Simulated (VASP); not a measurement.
A run of VASP 6.6.1:

The input INCAR:

```
PREC = Accurate ; ENCUT = 600
EDIFF = 1E-6 ; ISMEAR = 0
SIGMA = 0.15 ; LREAL = F
LASPH = T ; NELM = 120
ALGO = Normal ; ISIF = 2
LWAVE = F ; LCHARG = F
GGA = PE ; NBANDS = 26
GGA_COMPAT = F
```

File KPOINTS:

```
regular mesh
0
Gamma
  3 3 2
```

POSCAR

```
Mg2ZnS3
1.0
    4.5965609455      0.0000000000      0.0000000000
    0.0000000000      4.5965609455      0.0000000000
    0.0000000000      0.0000000000      6.0333265917
Mg Zn S
2 1 3
Direct
    0.0000000000      0.0000000000      0.2584742561
    0.0000000000      0.0000000000      0.7415257439
    0.5000000000      0.5000000000      0.5000000000
    0.5000000000      0.5000000000      0.0000000000
    0.0000000000      0.5000000000      0.5000000000
    0.5000000000      0.0000000000      0.5000000000
```

Potentials or basis: VASP PAW PBE potentials, release 64 (Mg, Zn, S).

Command:

```bash
$ cat potpaw_PBE.64/Mg/POTCAR potpaw_PBE.64/Zn/POTCAR potpaw_PBE.64/S/POTCAR > POTCAR
$ mpirun -np 1 vasp_std > vasp.out
```

Hardware: 1 thread of Intel Xeon 8481C, on a shared host.

**Question.** How long does it take, and how much memory?

**Answer.** Wall time 38 s on 1 thread of Intel Xeon 8481C, on a shared host, peak memory 0.26 GiB. Counts: scf iterations 14, k points 6.
